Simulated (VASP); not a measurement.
SiGe3:

```
Si Ge
1.0
     1.98389    1.14540    6.46719
    -1.98389    1.14540    6.46719
     0.00000   -2.29080    6.46719
Si Ge
1 3
Direct
  0.00009 0.00009 0.00009
  0.50005 0.50005 0.50005
  0.37341 0.37341 0.37341
  0.87646 0.87646 0.87646
```

Program: VASP 6.6.1. Alike in all runs: task single point; potentials or basis VASP PAW PBE potentials, release 64 (Si, Ge_d); no spin polarisation; cell as given; cutoff (eV) 500; smearing gaussian 0.01 eV.

Problem. Order these runs on this cell by their pressure, lowest first.
A. level PBEsol; k mesh 4 × 4 × 4
B. level PBE; k mesh 6 × 6 × 6
C. level PBE; k mesh 2 × 2 × 2

Solution. A (-0.1 GPa), B (2.5 GPa), C (5.5 GPa).

Caveats: some runs use coarse meshes; the PAW data sets were made with another functional, which shifts forces and pressure a little (at least some runs).

Timing: 3 timed runs behind this (inputs of 4 atoms) needed 57 s to 3.3 min of wall time each, on one MPI rank of Intel Xeon 8481C. The hosts were shared with other jobs, which can slow a run.
